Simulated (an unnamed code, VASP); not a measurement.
## Ir in VASP and in the unnamed code

Contents of INCAR:

```
SYSTEM = Ir
PREC = Accurate
ENCUT = 500
EDIFF = 1E-7
ISMEAR = 0
SIGMA = 0.1
LREAL = .FALSE.
LASPH = .TRUE.
NELM = 120
ALGO = Normal
ISIF = 3
LWAVE = .FALSE.
LCHARG = .FALSE.
GGA = PE
IVDW = 12
IBRION = 2
NSW = 100
EDIFFG = -0.002
GGA_COMPAT = .FALSE.
NELMIN = 4
```

Contents of KPOINTS:

```
regular mesh
0
G
  18 18 18
  0 0 0
```

Contents of POSCAR:

```
Ir
1.0
    0.0000000000      1.9269646700      1.9269646700
    1.9269646700      0.0000000000      1.9269646700
    1.9269646700      1.9269646700      0.0000000000
Ir
1
Direct
    0.0000000000      0.0000000000      0.0000000000
```

Input for the unnamed code:

```yaml
crystal:
  lattice:
    - [0.0, 1.92696467, 1.92696467]
    - [1.92696467, 0.0, 1.92696467]
    - [1.92696467, 1.92696467, 0.0]
  atoms:
    - { symbol: Ir, position: [0.0, 0.0, 0.0] }
basis:
  ecutwfc: 420
kpoints:
  mp_grid: { grid: [18, 18, 18] }
hamiltonian:
  xc: pbe
  dispersion: d3bj
  pseudopotentials: { kind: paw, paw: { folder: soft_1 } }
scf:
  occupations: { method: gaussian, width: 0.1 }
output:
  forces: true
  stress: true
  eigenvalues: true
  write_density: true
  write_potential: true
  elf: true
  volumetric_format: npy
relax:
  adjacent_minimum: "off"
  f_tol: 0.002
  max_steps: 80
  cell: { stress_tol: 0.02 }
```

Alike in both runs: task relaxation of cell and atoms; functional PBE; dispersion D3(BJ); k mesh 18 × 18 × 18; occupations gaussian, width 0.1 eV; no spin polarisation.

|  | VASP | unnamed code |
| --- | --- | --- |
| version | VASP 6.6.1 | unnamed code |
| potentials or method | VASP PAW PBE potentials, release 64 (Ir) | scalar-relativistic, plane waves, PAW |
| plane-wave cutoff (eV) | 500 | 420 |
| valence electrons in the cell | 9 | 17 |

The unnamed code gave:

- gap on the k mesh at the Fermi level, each at its own relaxed structure (eV): none
- relaxed volume (Å³/atom): 14.16
- relaxed length of the cell vector where the two differ most in proportion (Å): 2.715

**Question.** Estimate VASP's values.

**Answer.** gap on the k mesh at the Fermi level, each at its own relaxed structure (eV): none; relaxed volume (Å³/atom): 14.18; relaxed length of the cell vector where the two differ most in proportion (Å): 2.717.

A gap of «none» marks a metal or a gap that the smearing closes. VASP's potentials hold 9 valence electrons a cell and the unnamed code's 17, so a difference there can come from the potentials and not from the codes.

Spin-orbit coupling is off throughout.

Cost of the runs:

|  | VASP | unnamed code |
| --- | --- | --- |
| wall time | not given | 6.2 s |
| run on | 1 core | 2 threads |
| processor | Intel Xeon 8259CL | Intel Xeon at 2.3 GHz |
| launch command | `mpirun -np 1 vasp_std > vasp.out` | `dft run input.yaml --threads 2 --pin off --max-ram 6144MiB --backend cpu --events-out ev --progress --plain --runs-dir out` |

Each time is that of a single run on a host shared with other jobs, which can slow it. The unnamed code's time covers its whole relaxation, of 5 steps. The unnamed code was a development build.
